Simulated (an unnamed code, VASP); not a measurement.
**Two plane-wave programs on TaAs**

```xyz
4
Lattice="-1.7218 1.7218 5.8679 1.7218 -1.7218 5.8679 1.7218 1.7218 -5.8679" Properties=species:S:1:pos:R:3 pbc="T T T"
Ta    0.0000    0.0000    5.8676
Ta    1.7218    0.0000    2.9336
As    0.0000    0.0000    0.9698
As    0.0000    1.7218    3.9037
```

Alike in both runs: functional PBEsol; k mesh 11 × 11 × 11; occupations fermi-dirac, width 0.05 eV; no spin polarisation.

|  | VASP | unnamed code |
| --- | --- | --- |
| version | VASP 6.6.1 | unnamed code |
| potentials or method | VASP PAW PBE potentials, release 64 (Ta_sv_GW, As_d) | unnamed-code PAW |
| plane-wave cutoff (eV) | 510 | 420 |
| valence electrons in the cell | 56 | 56 |
| task | single point | band structure |

The unnamed code gave:

- gap on the k mesh at the Fermi level (eV): none
- pressure (GPa): -3.8
- traceless stress, the component that is largest in VASP (GPa): -0.39
- rms of the force components (eV/Å): 0.013

**Question.** Estimate VASP's values.

**Answer.** gap on the k mesh at the Fermi level (eV): none; pressure (GPa): -4.1; traceless stress, the component that is largest in VASP (GPa): -0.40; rms of the force components (eV/Å): 0.013.

VASP's potentials were made for PBE, not for PBEsol. Atom by atom the forces differ by 0.000 eV/Å (rms over components). A gap of «none» marks a metal or a gap that the smearing closes.

Neither program's run includes spin-orbit coupling.

Run times:

- unnamed code: 42 s of wall time on 1 thread of an Intel Xeon at 2.3 GHz, started by `dft run input.yaml --threads 1 --pin off --max-ram 3584MiB --backend cpu --events-out ev --progress --plain --runs-dir out`.

Each time is that of a single run on a host shared with other jobs, which can slow it. A run may also have computed things that aren't shown. The unnamed code was a development build.
